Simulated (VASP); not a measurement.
Input of a VASP 6.6.1 run:

Contents of INCAR:

```
SYSTEM = Cu
  PREC = Accurate
  ENCUT = 600
  EDIFF = 1E-6
  ISMEAR = 0
  SIGMA = 0.1
  LREAL = .FALSE.
  LASPH = .TRUE.
  NELM = 120
  ALGO = Normal
  ISIF = 2
  LWAVE = .FALSE.
  LCHARG = .TRUE.
  GGA = PS
  LELF = .TRUE.
  LVHAR = .TRUE.
  NBANDS = 12
  GGA_COMPAT = .FALSE.
```

KPOINTS

```
regular mesh
0
G
  20 20 20
  0 0 0
```

POSCAR

```
Cu
1.0
    0.0000000000      1.7816422171      1.7816422171
    1.7816422171      0.0000000000      1.7816422171
    1.7816422171      1.7816422171      0.0000000000
Cu
1
Direct
    0.0000000000      0.0000000000      0.0000000000
```

Potentials or basis: VASP PAW PBE potentials, release 64 (Cu).

Launch:

```console
$ cat potpaw_PBE.64/Cu/POTCAR > POTCAR
$ mpirun -np 1 vasp_std > vasp.out
```

Q: Estimate the band gap on the k mesh.

A: Zero (an odd number of electrons rules out a gap without spin polarisation).

Q: Estimate the pressure.

A: 0.8 GPa.

Caveat: the PAW data sets were made with another functional, which shifts forces and pressure a little.

Run time: the PBEsol single point behind this needed 41 s of wall time on one MPI rank of Intel Xeon (Emerald Rapids). The host was shared, so the time is rough.
